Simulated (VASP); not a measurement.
# GaN in VASP: notebook

The runs below take GaN through G0W0 quasiparticle levels, with PBE.

Everything below comes from runs of VASP 6.6.1. Logs are shortened: lines on timing, memory, paths and dates and some standing lists are left out, and cuts for length are marked.

## Step 1: The cell of the first run

It takes space group F-43m (No. 216, cubic). Conventional cell: a = 4.363 Å, b = 4.363 Å, c = 4.363 Å, α = 90.00°, β = 90.00°, γ = 90.00°. Within 2.5 Å of Ga (site symmetry -43m) lie 4 N at 1.89 Å. N (site symmetry -43m) has 4 Ga at 1.89 Å within 2.5 Å.

## Step 2: G0W0 quasiparticle levels, PBE

Input file POSCAR:

```
GaN
1.0
    0.0000000000      2.1814839722      2.1814839722
    2.1814839722      0.0000000000      2.1814839722
    2.1814839722      2.1814839722      0.0000000000
Ga N
1 1
Direct
    0.0000000000      0.0000000000      0.0000000000
    0.2500000000      0.2500000000      0.2500000000
```

Input file INCAR.step1:

```
SYSTEM = GaN
PREC = Accurate ; ENCUT = 500
EDIFF = 1E-8 ; ISMEAR = 0
SIGMA = 0.01 ; LREAL = .False.
LASPH = .True. ; NELM = 80
ALGO = Normal ; LWAVE = .True.
LCHARG = .False. ; GGA = PE
```

Input file INCAR.step2:

```
SYSTEM = GaN
PREC = Accurate ; ENCUT = 500
EDIFF = 1E-8 ; ISMEAR = 0
SIGMA = 0.01 ; LREAL = .False.
LASPH = .True. ; NELM = 1
ALGO = Exact ; LWAVE = .True.
LCHARG = .False. ; GGA = PE
NBANDS = 95 ; LOPTICS = .True.
ISTART = 1
```

Input file INCAR.step3:

```
SYSTEM = GaN
PREC = Accurate ; ENCUT = 500
EDIFF = 1E-8 ; ISMEAR = 0
SIGMA = 0.01 ; LREAL = .False.
LASPH = .True. ; ALGO = EVGW0
LWAVE = .False. ; LCHARG = .False.
GGA = PE ; NELMGW = 1
NBANDS = 95 ; ENCUTGW = 150.0
NOMEGA = 96 ; PRECFOCK = Fast
ISTART = 1 ; NBANDSGW = 17
OMEGAMAX = 20
```

Input file KPOINTS:

```
regular mesh
0
Gamma
  6 6 6
  0 0 0
```

Potentials or basis: VASP PAW PBE potentials, release 64 (Ga_d_GW, N_GW).

Started as:

```bash
$ cat potpaw_PBE.64/Ga_d_GW/POTCAR potpaw_PBE.64/N_GW/POTCAR > POTCAR
$ cp INCAR.step1 INCAR
$ mpirun -np 1 vasp_std > vasp.out
$ cp INCAR.step2 INCAR
$ mpirun -np 1 vasp_std > vasp.out
$ cp INCAR.step3 INCAR
$ mpirun -np 1 vasp_std > vasp.out
```

OUTCAR:

```text
SYSTEM = GaN
   PREC = Accurate
   ENCUT = 500
   EDIFF = 1E-8
   ISMEAR = 0
   LREAL = .False.
   LASPH = .True.
   GGA = PE
   NELMGW = 1
   ENCUTGW = 150.0
   PRECFOCK = Fast
   ISTART = 1

 ion  position               nearest neighbor table
   1  0.000  0.000  0.000-   2 1.89   2 1.89   2 1.89   2 1.89
   2  0.250  0.250  0.250-   1 1.89   1 1.89   1 1.89   1 1.89

  LATTYP: Found a face centered cubic cell.
 ALAT       =     4.3629679444

  Lattice vectors:

 A1 = (   0.0000000000,   2.1814839722,   2.1814839722)
 A2 = (   2.1814839722,   0.0000000000,   2.1814839722)
 A3 = (   2.1814839722,   2.1814839722,   0.0000000000)

Analysis of symmetry for initial positions (statically):
=====================================================================
 Subroutine PRICEL returns:
 Original cell was already a primitive cell.

 Routine SETGRP: Setting up the symmetry group for a
 face centered cubic supercell.

 Subroutine GETGRP returns: Found 24 space group operations
 (whereof 24 operations were pure point group operations)
 out of a pool of 48 trial point group operations.

The static configuration has the point symmetry T_d .

Analysis of symmetry for dynamics (positions and initial velocities):
=====================================================================
 Subroutine PRICEL returns:
 Original cell was already a primitive cell.

 Routine SETGRP: Setting up the symmetry group for a
 face centered cubic supercell.

 Subroutine GETGRP returns: Found 24 space group operations
 (whereof 24 operations were pure point group operations)
 out of a pool of 48 trial point group operations.

The dynamic configuration has the point symmetry T_d .

 Subroutine INISYM returns: Found 24 space group operations
 (whereof 24 operations are pure point group operations),
 and found     1 'primitive' translations

----------------------------------------------------------------------------------------

                                     Primitive cell

  volume of cell :      20.7628

  direct lattice vectors                    reciprocal lattice vectors
[... 44 lines left out ...]
  0.000000  0.000000  0.000000      1.000000
  0.166667  0.000000  0.000000      8.000000
  0.333333  0.000000  0.000000      8.000000
  0.500000  0.000000  0.000000      4.000000
  0.166667  0.166667  0.000000      6.000000
  0.333333  0.166667  0.000000     24.000000
[... 8 lines left out ...]
 -0.333333  0.333333  0.166667     24.000000
 -0.333333  0.500000  0.166667     12.000000
   k-points           NKPTS =     16   k-points in BZ     NKDIM =    216   number of bands    NBANDS=     95
   number of dos      NEDOS =    301   number of ions     NIONS =      2
   total plane-waves  NPLWV =  13824
   dimension x,y,z NGX =    24 NGY =   24 NGZ =   24
   dimension x,y,z NGXF=    48 NGYF=   48 NGZF=   48
   ions per type =               1   1
   NGX,Y,Z   is equivalent  to a cutoff of  12.93, 12.93, 12.93 a.u.
   NGXF,Y,Z  is equivalent  to a cutoff of  25.87, 25.87, 25.87 a.u.
 SYSTEM =  GaN
   PREC   = accura    normal or accurate (medium, high low for compatibility)
   ISTART =      1    job   : 0-new  1-cont  2-samecut
   ICHARG =      0    charge: 1-file 2-atom 10-const
   ISPIN  =      1    spin polarized calculation?
   LNONCOLLINEAR =      F non collinear calculations
   LSORBIT =      F    spin-orbit coupling
   LASPH  =      T    aspherical Exc in radial PAW
   ENCUT  =  500.0 eV  36.75 Ry    6.06 a.u.   5.62  5.62  5.62*2*pi/ulx,y,z
   NELM   =     60;   NELMIN=  2; NELMDL=  0     # of ELM steps
   EDIFF  = 0.1E-07   stopping-criterion for ELM
   LREAL  =      F    real-space projection
   EDIFFG = 0.1E-06   stopping-criterion for IOM
   NSW    =      0    number of steps for IOM
   IBRION =     -1    ionic relax: 0-MD 1-quasi-New 2-CG
   NFREE  =      0    steps in history (QN), initial steepest desc. (CG)
   ISIF   =      0    stress and relaxation
   ISYM   =      3    0-nonsym 1-usesym 2-fastsym
   POTIM  = 0.5000    time-step for ionic-motion
   TEBEG  =    0.0;   TEEND  =   0.0 temperature during run
   PSTRESS=    0.0 pullay stress
   NELECT =      18.0000    total number of electrons
   NUPDOWN=      -1.0000    fix difference up-down
   EMIN   =  10.00;   EMAX   =-10.00  energy-range for DOS
   EFERMI =   0.00;   METHOD = LEGACY
   ISMEAR =     0;   SIGMA  =   0.01  broadening in eV -4-tet -1-fermi 0-gaus
   EFERMI_NEDOS =   21; number of points for ismear=-14 and -15
   IALGO  =     38    algorithm
   IMIX   =      4    mixing-type and parameters
     AMIX     =   0.40;   BMIX     =  1.00
     AMIX_MAG =   1.60;   BMIX_MAG =  1.00
  volume/ion in A,a.u.               =      10.38        70.06
  Fermi-wavevector in a.u.,A,eV,Ry     =   1.561003  2.949867 33.153715  2.436729
  Thomas-Fermi vector in A             =   2.664132
   LORBIT       =      0    0 simple, 1 ext, 2 COOP (PROOUT), +10 PAW based schemes
   GGA     = PE    functional components
   LHFCALC =     T    Hartree Fock is set to
   PRECFOCK=fast      Normal, Fast or Accurate (Low or Medium for compatibility)
   ENCUT4O =  -1.0   cutoff for four orbital integrals eV
   NKREDX  =     1    reduce k-point grid by
   NKREDY  =     1    reduce k-point grid by
   NKREDZ  =     1    reduce k-point grid by
   AEXX    =    1.0000 exact exchange contribution
   HFSCREEN=    0.0000 screening length (either q_TF or 0.3 A-1)
   HFSCREENC=   0.0000 screening length for correlation (either q_TF or 0.3 A-1)
   ENCUTFOCK=  -1.0 apply spherical cutoff to Coloumb kernel
   IVDW    =     0    specifies the selected vdW correction
   LEPSILON=     F    determine dielectric tensor
   LRPA    =     F    only Hartree local field effects (RPA)
   LRPAFORCE           =     F    calculate RPA forces
   ENCUTGW             = 150.0    cutoff for response function in eV
   ENCUTGWSOFT         = 120.0    soft cutoff for Coulomb kernel in GW response function in eV
   ENCUTLF             =  -1.0    cutoff for local field effects
   NELMGW              =     1    number of iterations in solving QP/BSE equation
   NELMHF              =     1    number of iterations in the inner HF iteration
   NKREDLFX            =     1    NKREDLFY  =   1   NKREDLFZ  =   1
 non-spin polarized calculation
 Gauss-broadening in eV      SIGMA  =   0.01
  energy-cutoff  :      500.00
  volume of cell :       20.76
 maximum number of plane-waves:       544
 NGX is ok and might be reduce to    24
   NGX = 11   NGY = 11   NGZ = 11
 maximum number of plane-waves:        92
 NGX is ok and might be reduce to    14

 QP shifts <psi_nk| G(iteration)W_0 |psi_nk>: iteration 1
 for sc-GW calculations column KS-energies equals QP-energies in previous step
 and V_xc(KS)=  KS-energies - (<T + V_ion + V_H > + <T+V_H+V_ion>^1  + <V_x>^1)

 k-point   1 :       0.0000    0.0000    0.0000
  band No.  KS-energies  QP-energies   sigma(KS)   V_xc(KS)     V^pw_x(r,r')   Z            occupation Imag(sigma)

      1     -10.6182     -11.8628     -16.7882     -14.9705     -24.8913       0.6847       2.0000       1.0066
      2      -7.4294     -10.3883     -25.3972     -21.4069     -34.6555       0.7415       2.0000       0.1549
      3      -7.4294     -10.3883     -25.3972     -21.4069     -34.6555       0.7415       2.0000       0.1549
      4      -7.4294     -10.3883     -25.3972     -21.4069     -34.6555       0.7415       2.0000       0.1549
      5      -7.0014     -10.0902     -25.9299     -21.8030     -35.1721       0.7484       2.0000       0.0990
      6      -7.0014     -10.0902     -25.9299     -21.8030     -35.1721       0.7484       2.0000       0.0990
[... 311 lines left out ...]
      3      -7.1568     -10.1886     -25.7442     -21.6786     -35.0540       0.7457       2.0000       0.1375
      4      -7.0158     -10.0664     -25.9361     -21.8494     -35.2577       0.7465       2.0000       0.1293
      5      -6.9518     -10.0387     -25.9762     -21.8547     -35.2516       0.7490       2.0000       0.1056
      6      -5.0221      -7.1991     -23.0181     -20.0787     -31.2539       0.7406       2.0000       0.3311
[... 9 lines left out ...]
     16      30.8462      31.8291     -11.7671     -12.9961      -4.5903       0.7997       0.0000      -1.0467
     17      31.9910      33.1109     -11.7425     -13.1385      -4.7980       0.8022       0.0000      -0.9266
```

OUTCAR.step1:

```text
SYSTEM = GaN
   PREC = Accurate
   ENCUT = 500
   EDIFF = 1E-8
   ISMEAR = 0
   LREAL = .False.
   LASPH = .True.
[... 466 lines left out ...]
      0.00000      0.00000      0.00000         0.000000      0.000000      0.000000
      1.09074      1.09074      1.09074        -0.000000     -0.000000     -0.000000
 -----------------------------------------------------------------------------------
    total drift:                                0.000011      0.000011      0.000010

  FREE ENERGIE OF THE ION-ELECTRON SYSTEM (eV)
  ---------------------------------------------------
  free  energy   TOTEN  =       -11.9304961506 eV

  energy  without entropy=      -11.9304961506  energy(sigma->0) =      -11.93049615
```

Wall time 3.3 min (1 thread of Intel Xeon 6975P-C (Granite Rapids), shared host); peak memory 0.43 GiB.

What came out:

```
Quasiparticle gap                                   : 3.66 eV
Least direct quasiparticle gap                      : 3.66 eV
Band gap of the starting levels on the mesh         : 2.36 eV
Least direct gap of the starting levels on the mesh : 2.36 eV
```

Caveat: the k points lie up to 0.42 Å⁻¹ apart; bands, screening cutoff and mesh are small and nothing is extrapolated, so the quasiparticle values aren't converged; the structure was generated, so it needn't be the stable form of GaN.

(Continued in part 2 of 2.)
